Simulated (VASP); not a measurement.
Input of a VASP 6.6.1 run:

Contents of POSCAR:

```
BP
1.0
   -0.0226831568      2.2683156780      2.2683156780
    2.2683156780     -0.0226831568      2.2683156780
    2.2456325213      2.2456325213      0.0000000000
B P
1 1
Direct
   -0.0007706352     -0.0007706352      0.0007706352
    0.2507706352      0.2507706352      0.2492293648
```

Contents of INCAR.step1:

```
PREC = Accurate
ENCUT = 520
EDIFF = 1E-5
ISMEAR = 0
SIGMA = 0.01
LREAL = False
LASPH = True
NELM = 80
ALGO = Normal
ISIF = 2
LWAVE = True
NBANDS = 11
GGA = PE
```

INCAR.step2

```
PREC = Accurate
ENCUT = 520
EDIFF = 1E-6
ISMEAR = 0
SIGMA = 0.01
LREAL = False
LASPH = True
NELM = 80
ALGO = Normal
ISIF = 2
LWAVE = False
LCHARG = True
GGA = PE
LHFCALC = True
HFSCREEN = 0.2079
PRECFOCK = Normal
LELF = True
LVHAR = True
NBANDS = 11
ISTART = 1
```

KPOINTS

```
regular mesh
0
Gamma
  6 6 6
```

Potentials or basis: VASP PAW PBE potentials, release 64 (B, P).

Run with:

```sh
$ cat potpaw_PBE.64/B/POTCAR potpaw_PBE.64/P/POTCAR > POTCAR
$ cp INCAR.step1 INCAR
$ mpirun -np 1 vasp_std > vasp.out
$ cp INCAR.step2 INCAR
$ mpirun -np 1 vasp_std > vasp.out
```

(1) Predict the band gap on the k mesh.

(2) Estimate the largest force.

(3) What does it give for the pressure?

## Answers

(1) 1.87 eV (least direct gap 4.07 eV).

(2) 0.003 eV/Å.

(3) -1.8 GPa.

Caveat: the cell differs from its parent crystal (shear xy strain -2.0%); the PAW data sets were made with another functional, which shifts forces and pressure a little.

Timing: the HSE06 single point behind this (2 atoms in its input) needed 17 min of wall time on one MPI rank of Intel Xeon Platinum 8259CL (Skylake/Cascade Lake). The host was shared, so the time is rough.
